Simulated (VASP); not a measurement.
The system is LuPd.

```
CELL_PARAMETERS angstrom
3.41500 0.00000 0.00000
0.00000 3.41500 0.00000
0.00000 0.00000 3.41500
ATOMIC_POSITIONS crystal
Lu 0.00000 0.00000 0.00000
Pd 0.50000 0.50000 0.50000
```

| Quantity | Value |
| --- | --- |
| Program | VASP 6.6.1 |
| Task | relaxation of cell and atoms |
| Functional | PBEsol |
| Potentials or basis | VASP PAW PBE potentials, release 64 (Lu, Pd) |
| Cutoff | 600 eV |
| k mesh | 10 × 10 × 10 |
| Occupations | fermi-dirac, width 0.05 eV |
| Spin | no spin polarisation |

At the start: pressure -1.9 GPa; volume 19.91 Å³/atom.

How do energy, volume and symmetry change on relaxing?

Over 4 steps the energy falls by 2.2 meV/atom and the volume is 19.56 Å³/atom (-1.8 %); space group Pm-3m (No. 221, to 0.1 Å) before and after.

The path:
```csv
step,energy change (eV),largest force (eV/Å),pressure (GPa),volume (Å³)
1,0.0000,0.0000,-1.93,39.83
2,-0.0005,0.0000,1.93,38.46
3,-0.0044,0.0000,0.02,39.11
4,-0.0044,0.0000,-0.01,39.13
```

Final structure:
```yaml
crystal:
  lattice:
    - [3.39485, 0.00000, 0.00000]
    - [0.00000, 3.39485, 0.00000]
    - [0.00000, 0.00000, 3.39485]
  atoms:
    - { symbol: Lu, position: [0.00000, 0.00000, 0.00000] }
    - { symbol: Pd, position: [0.50000, 0.50000, 0.50000] }
```

Caveat: the PAW data sets were made with another functional, which shifts forces and pressure a little.

The PBEsol cell relaxation behind this (2 atoms in its input) took 3 min of wall time on one MPI rank of Intel Xeon (Emerald Rapids). Command: `mpirun -np 1 vasp_std > vasp.out`. The host was shared, so the time is rough.
